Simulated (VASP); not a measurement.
A run of VASP 6.6.1 is set up as follows.

Contents of POSCAR:

```
Pt
1.0
    0.0000000000      1.9600000000      1.9600000000
    1.9600000000      0.0000000000      1.9600000000
    1.9600000000      1.9600000000      0.0000000000
Pt
1
Direct
    0.0000000000      0.0000000000      0.0000000000
```

Contents of INCAR.step1:

```
SYSTEM = Pt
PREC     = Accurate       ! precision mode
ENCUT    = 550            ! plane-wave cutoff, eV
ISMEAR   = -1             ! smearing method
SIGMA    = 0.05           ! smearing width, eV
LREAL    = .False.        ! projectors in reciprocal space
LASPH    = .True.         ! aspherical terms in the spheres
NELM     = 120            ! most SCF steps
GGA      = PE             ! functional
ALGO     = Normal         ! electronic algorithm
EDIFF    = 1E-5           ! SCF threshold, eV
LWAVE    = .True.         ! write WAVECAR
LCHARG   = .False.        ! write CHGCAR
GGA_COMPAT= .False.      
IBRION   = 2              ! ionic algorithm
ISIF     = 3              ! what is computed and relaxed
EDIFFG   = -0.005         ! ionic threshold
NELMIN   = 4            
NSW      = 100            ! ionic steps
```

Contents of INCAR.step2:

```
SYSTEM = Pt
PREC     = Accurate       ! precision mode
ENCUT    = 550            ! plane-wave cutoff, eV
EDIFF    = 1E-7           ! SCF threshold, eV
ISMEAR   = -1             ! smearing method
SIGMA    = 0.05           ! smearing width, eV
LREAL    = .False.        ! projectors in reciprocal space
LASPH    = .True.         ! aspherical terms in the spheres
NELM     = 120            ! most SCF steps
ALGO     = Normal         ! electronic algorithm
ISIF     = 3              ! what is computed and relaxed
LWAVE    = .False.        ! write WAVECAR
LCHARG   = .False.        ! write CHGCAR
METAGGA  = R2SCAN         ! meta-GGA
LMIXTAU  = .True.       
IBRION   = 2              ! ionic algorithm
NSW      = 50             ! ionic steps
EDIFFG   = -0.01          ! ionic threshold
PSTRESS  = 300.0        
ISTART   = 1            
GGA_COMPAT= .False.      
NELMIN   = 4
```

File KPOINTS:

```
regular mesh
0
Gamma
  10 10 10
  0 0 0
```

Potentials or basis: VASP PAW PBE potentials, release 64 (Pt).

Launch:

```console
$ cat potpaw_PBE.64/Pt/POTCAR > POTCAR
$ cp INCAR.step1 INCAR
$ mpirun -np 1 vasp_std > vasp.out
$ cp INCAR.step2 INCAR
$ mpirun -np 1 vasp_std > vasp.out
```

Q: Predict the relaxed volume.

A: 14.07 Å³/atom.

Q: Predict the relaxed cell.

A: a = 2.710 Å, b = 2.710 Å, c = 2.710 Å, α = 60.00°, β = 60.00°, γ = 60.00°.

Q: Estimate the band gap on the k mesh.

A: Zero (bands 5 and 6 overlap by 2.65 eV).

Q: What does it give for the space group after relaxing (to 0.1 Å)?

A: Fm-3m (No. 225).

Final structure:
```xyz
1
Lattice="0.0000 1.9159 1.9159 1.9159 0.0000 1.9159 1.9159 1.9159 0.0000" Properties=species:S:1:pos:R:3 pbc="T T T"
Pt    0.0000    0.0000    0.0000
```

Caveat: the cell is relaxed towards a set pressure, so the run minimises the enthalpy, not the energy; the PAW data sets were made with another functional, which shifts forces and pressure a little; spin-orbit coupling is left out, which moves the levels of the heavy elements.

Run time: the r2SCAN cell relaxation behind this needed 4.8 min of wall time on one MPI rank of Intel Xeon 8259CL. The host was shared with other jobs, which can slow a run.
